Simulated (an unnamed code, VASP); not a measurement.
**Two plane-wave programs on Ge**

Contents of INCAR:

```
SYSTEM = Ge
PREC = Accurate ; ENCUT = 520
EDIFF = 1E-6 ; ISMEAR = 0
SIGMA = 0.15 ; LREAL = .False.
LASPH = .True. ; NELM = 60
ALGO = Normal ; ISIF = 2
LWAVE = .False. ; LCHARG = .False.
GGA = PE ; NBANDS = 66
```

File KPOINTS:

```
Automatic mesh
0
Gamma
  15 15 4
  0 0 0
```

File POSCAR:

```
Ge
1.0
    4.0658732115      0.0000000000      0.0000000000
   -2.0329366058      3.5211494897      0.0000000000
    0.0000000000      0.0000000000     13.3363336065
Ge
8
Direct
    0.0000000000      0.0000000000      0.4039628952
    0.0000000000      0.0000000000      0.5960371048
    0.0000000000      0.0000000000      0.9039628952
    0.0000000000      0.0000000000      0.0960371048
    0.3333333333      0.6666666667      0.3442031336
    0.6666666667      0.3333333333      0.6557968664
    0.6666666667      0.3333333333      0.8442031336
    0.3333333333      0.6666666667      0.1557968664
```

Input for the unnamed code:

```yaml
crystal:
  lattice:
    - [4.0658732115, 0.0, 0.0]
    - [-2.0329366058, 3.5211494897, 0.0]
    - [0.0, 0.0, 13.3363336065]
  atoms:
    - { symbol: Ge, position: [0.0, 0.0, 0.4039628952] }
    - { symbol: Ge, position: [0.0, 0.0, 0.5960371048] }
    - { symbol: Ge, position: [0.0, 0.0, 0.9039628952] }
    - { symbol: Ge, position: [0.0, 0.0, 0.0960371048] }
    - { symbol: Ge, position: [0.3333333333, 0.6666666667, 0.3442031336] }
    - { symbol: Ge, position: [0.6666666667, 0.3333333333, 0.6557968664] }
    - { symbol: Ge, position: [0.6666666667, 0.3333333333, 0.8442031336] }
    - { symbol: Ge, position: [0.3333333333, 0.6666666667, 0.1557968664] }
basis:
  ecutwfc: 420
kpoints:
  mp_grid: { grid: [15, 15, 4] }
hamiltonian:
  xc: pbe
scf:
  occupations: { method: gaussian, width: 0.15 }
output:
  forces: true
  stress: true
  eigenvalues: true
```

Alike in both runs: task single point; functional PBE; k mesh 15 × 15 × 4; occupations gaussian, width 0.15 eV; no spin polarisation.

|  | VASP | unnamed code |
| --- | --- | --- |
| version | VASP 6.6.1 | unnamed code |
| potentials or method | VASP PAW PBE potentials, release 64 (Ge_d) | scalar-relativistic, plane waves, PAW |
| plane-wave cutoff (eV) | 520 | 420 |
| valence electrons in the cell | 112 | 112 |

VASP gave:

* gap on the k mesh at the Fermi level (eV): none
* pressure (GPa): 0.0
* traceless stress, the component that is largest in VASP (GPa): -0.89
* rms of the force components (eV/Å): 0.242

**Question.** Which values does the unnamed code return?

**Answer.** gap on the k mesh at the Fermi level (eV): none; pressure (GPa): 0.1; traceless stress, the component that is largest in VASP (GPa): -0.90; rms of the force components (eV/Å): 0.242.

Atom by atom the forces differ by 0.001 eV/Å (rms over components). A gap of «none» marks a metal or a gap that the smearing closes.

Time and hardware:

- unnamed code: 11 s of wall time on 4 threads of an Arm Neoverse V2, started by `dft run input.yaml --threads 4 --pin off --max-ram 8192MiB --backend cpu --events-out ev --progress --plain --runs-dir out`.

Each run was timed once on a host shared with other jobs, which can slow it. A run may also have computed things that aren't shown. The unnamed code was a development build. These times show the scale of the cost.
